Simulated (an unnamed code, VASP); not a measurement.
W16S33 in VASP and in the unnamed code

```xyz
49
Lattice="12.6389 0.0000 0.0000 -6.3194 -10.9456 0.0000 0.0000 0.0000 -16.9395" Properties=species:S:1:pos:R:3 pbc="T T T"
W     7.8993   -6.3849    0.0000
W    -1.5799   -6.3849    0.0000
W     9.4792   -3.6485    0.0000
W     1.5799   -6.3849    0.0000
W     0.0000   -3.6485    0.0000
W    11.0590   -0.9121    0.0000
W     4.7396   -6.3849    0.0000
W     3.1597   -3.6485    0.0000
W     1.5799   -0.9121    0.0000
W     6.3194   -9.1213    0.0000
W     6.3194   -3.6485    0.0000
W     4.7396   -0.9121    0.0000
W    -3.1597   -9.1213    0.0000
W     7.8993   -0.9121    0.0000
W     0.0000   -9.1213    0.0000
W     3.1597   -9.1213    0.0000
S    -3.1597   -7.2971   -1.5760
S     0.0000   -7.2971   -1.5760
S    -1.5799   -4.5607   -1.5760
S     3.1597   -7.2971   -1.5760
S     1.5799   -4.5607   -1.5760
S     0.0000   -1.8243   -1.5760
S     6.3194   -7.2971   -1.5760
S     4.7396   -4.5607   -1.5760
S     3.1597   -1.8243   -1.5760
S    -4.7396  -10.0334   -1.5760
S     7.8993   -4.5607   -1.5760
S     6.3194   -1.8243   -1.5760
S    -1.5799  -10.0334   -1.5760
S     9.4792   -1.8243   -1.5760
S     1.5799  -10.0334   -1.5760
S     4.7396  -10.0334   -1.5760
S    -3.1597   -7.2971  -15.3635
S     0.0000   -7.2971  -15.3635
S    -1.5799   -4.5607  -15.3635
S     3.1597   -7.2971  -15.3635
S     1.5799   -4.5607  -15.3635
S     0.0000   -1.8243  -15.3635
S     6.3194   -7.2971  -15.3635
S     4.7396   -4.5607  -15.3635
S     3.1597   -1.8243  -15.3635
S    -4.7396  -10.0334  -15.3635
S     7.8993   -4.5607  -15.3635
S     6.3194   -1.8243  -15.3635
S    -1.5799  -10.0334  -15.3635
S     9.4792   -1.8243  -15.3635
S     1.5799  -10.0334  -15.3635
S     4.7396  -10.0334  -15.3635
S     0.0000    0.0000   -8.4697
```

Alike in both runs: functional PBE; dispersion D3(BJ); k mesh 2 × 2 × 2; occupations gaussian, width 0.01 eV; no spin polarisation.

The unnamed code relaxed the structure, and its values are those at the end. VASP's run is a single point on that final structure, the one shown.

```csv
,VASP,unnamed code
version,VASP 6.6.1,unnamed code
potentials or method,"VASP PAW PBE potentials, release 64 (W_sv, S)","scalar-relativistic, plane waves, PAW"
plane-wave cutoff (eV),520,420
valence electrons in the cell,422,422
```

```csv
,VASP,unnamed code,unnamed code less VASP
gap on the k mesh at the Fermi level (eV),none,none,-
rms of the force components (eV/Å),0.004,0.007,+0.0028
```

A gap of «none» marks a metal or a gap that the smearing closes. The unnamed code's warnings: minimisation memory short, xc potential rough in thin density.

Spin-orbit coupling is off throughout.

Time and hardware:

|  | VASP | unnamed code |
| --- | --- | --- |
| wall time | not given | 176 s |
| run on | 1 MPI rank | 4 threads |
| processor | AMD EPYC 7R13 (Zen 3) | AMD EPYC 7B13 (Zen 3) |
| GPUs | 1 NVIDIA H100 GPU | none |
| launch command | `mpirun -np 1 vasp_std > vasp.out` | `dft run input.yaml --threads 4 --pin off --max-ram 10240MiB --backend cpu --events-out ev --progress --plain --runs-dir out` |

Each run was timed once on a shared host, so it is rough. The unnamed code's time covers its whole relaxation, of 2 steps. The unnamed code was a development build. These times show the scale of the cost.
